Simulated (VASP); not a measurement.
Input of a VASP 6.6.1 run:

File INCAR:

```
SYSTEM = AlN
ALGO = Normal
EDIFF = 1E-6
EDIFFG = -0.001
ENCUT = 600
GGA = CA
IBRION = 2
ISIF = 3
ISMEAR = 0
LASPH = .True.
LCHARG = .False.
LREAL = .False.
LWAVE = .False.
NELM = 100
NSW = 80
PREC = Accurate
PSTRESS = 180.0
SIGMA = 0.01
```

File KPOINTS:

```
k-points
0
Gamma
  12 12 6
  0 0 0
```

Contents of POSCAR:

```
AlN
1.0
    3.0590310360      0.0000000000      0.0000000000
   -1.5295155180      2.6491985881      0.0000000000
    0.0000000000      0.0000000000      4.8838965622
Al N
2 2
Direct
    0.3333333333      0.6666666667      0.0011544914
    0.6666666667      0.3333333333      0.5011544914
    0.3333333333      0.6666666667      0.3838455086
    0.6666666667      0.3333333333      0.8838455086
```

Potentials or basis: VASP PAW LDA potentials, release 64 (Al, N).

The run is started by

```bash
$ cat potpaw_LDA.64/Al/POTCAR potpaw_LDA.64/N/POTCAR > POTCAR
$ mpirun -np 1 vasp_std > vasp.out
```

Predict the band gap on the k mesh.

4.91 eV (least direct gap 5.03 eV).

Predict the relaxed volume.

9.51 Å³/atom.

Predict the space group after relaxing (to 0.1 Å).

P6_3mc (No. 186).

Final structure:
```yaml
crystal:
  lattice:
    - [3.02268, 0.00000, 0.00000]
    - [-1.51134, 2.61772, 0.00000]
    - [0.00000, 0.00000, 4.80582]
  atoms:
    - { symbol: Al, position: [0.33333, 0.66667, 0.00053] }
    - { symbol: Al, position: [0.66667, 0.33333, 0.50053] }
    - { symbol: N, position: [0.33333, 0.66667, 0.38447] }
    - { symbol: N, position: [0.66667, 0.33333, 0.88447] }
```

Caveat: the cell is relaxed towards a set pressure, so the run minimises the enthalpy, not the energy. LDA usually gives volumes a few per cent too small.

The LDA cell relaxation behind this (4 atoms in its input) took 1.8 min of wall time on one MPI rank of AMD EPYC 7R13 (Zen 3). The host was shared with other jobs.
